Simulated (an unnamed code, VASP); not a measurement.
# TaS2 in VASP and in the unnamed code

File INCAR:

```
SYSTEM = TaS2
ALGO = Normal
DIPOL = 0.5 0.5 0.627
EDIFF = 1E-6
ENCUT = 400
GGA = PS
GGA_COMPAT = .FALSE.
IDIPOL = 3
ISIF = 2
ISMEAR = 0
LASPH = .TRUE.
LCHARG = .FALSE.
LDIPOL = .TRUE.
LREAL = .FALSE.
LWAVE = .FALSE.
NBANDS = 18
NELM = 120
NELMDL = -8
PREC = Accurate
SIGMA = 0.04
```

The input KPOINTS:

```
k-points
0
G
  12 12 1
  0 0 0
```

POSCAR

```
TaS2
1.0
    3.2678453115      0.0000000000      0.0000000000
   -1.6339226558      2.8300370554      0.0000000000
    0.0000000000      0.0000000000     24.6800000000
S Ta
2 1
Direct
    0.3333333333      0.6666666667      0.5632343893
    0.3333333333      0.6666666667      0.6901246353
    0.6666666667      0.3333333333      0.6266393002
```

Input for the unnamed code:

```yaml
crystal:
  lattice:
    - [3.2678453115, 0.0, 0.0]
    - [-1.6339226558, 2.8300370554, 0.0]
    - [0.0, 0.0, 24.68]
  atoms:
    - { symbol: S, position: [0.3333333333, 0.6666666667, 0.5632343893] }
    - { symbol: Ta, position: [0.6666666667, 0.3333333333, 0.6266393002] }
    - { symbol: S, position: [0.3333333333, 0.6666666667, 0.6901246353] }
basis:
  ecutwfc: 420
kpoints:
  mp_grid: { grid: [12, 12, 1] }
hamiltonian:
  xc: pbesol
  pseudopotentials: { kind: paw, paw: { folder: soft_1 } }
scf:
  occupations: { method: gaussian, width: 0.04 }
  n_extra_bands: 7
  max_iter: 160
output:
  forces: true
  eigenvalues: true
  write_density: true
  write_potential: true
  elf: true
  volumetric_format: npy
efield:
  axis: 3
  dipole_correction: true
```

Alike in both runs: task single point; functional PBEsol; k mesh 12 × 12 × 1; occupations gaussian, width 0.04 eV; no spin polarisation.

|  | VASP | unnamed code |
| --- | --- | --- |
| version | VASP 6.6.1 | unnamed code |
| potentials or method | VASP PAW PBE potentials, release 64 (S, Ta_pv), cutoff 400 eV | scalar-relativistic, plane waves, PAW |
| valence electrons in the cell | 23 | 25 |

```tsv
	VASP	unnamed code	unnamed code less VASP
gap on the k mesh at the Fermi level (eV)	none	none	-
rms of the force components (eV/Å)	0.023	0.014	-0.0093
```

VASP's potentials were made for PBE, not for PBEsol, and the unnamed code warns of the same on its side. A gap of «none» marks a metal or a gap that the smearing closes. With one functional, cell and mesh, what is left measures potentials, basis and numerics. VASP's potentials hold 23 valence electrons a cell and the unnamed code's 25, so a difference there can come from the potentials and not from the codes.

Neither program's run includes spin-orbit coupling.

How long it took:

|  | VASP | unnamed code |
| --- | --- | --- |
| wall time | not given | 4.2 s |
| run on | 1 core | 2 threads |
| processor | AMD EPYC 7R43 (Zen 3) | Intel Xeon 6975P-C (Granite Rapids) |
| launch command | `mpirun -np 1 vasp_std > vasp.out` | `dft run input.yaml --threads 2 --pin off --max-ram 5120MiB --backend cpu --events-out ev --progress --plain --runs-dir out` |

Each run was timed once on a shared host, so it is rough. A time includes anything else that the run computed. The unnamed code was a development build. These times show the scale of the cost.
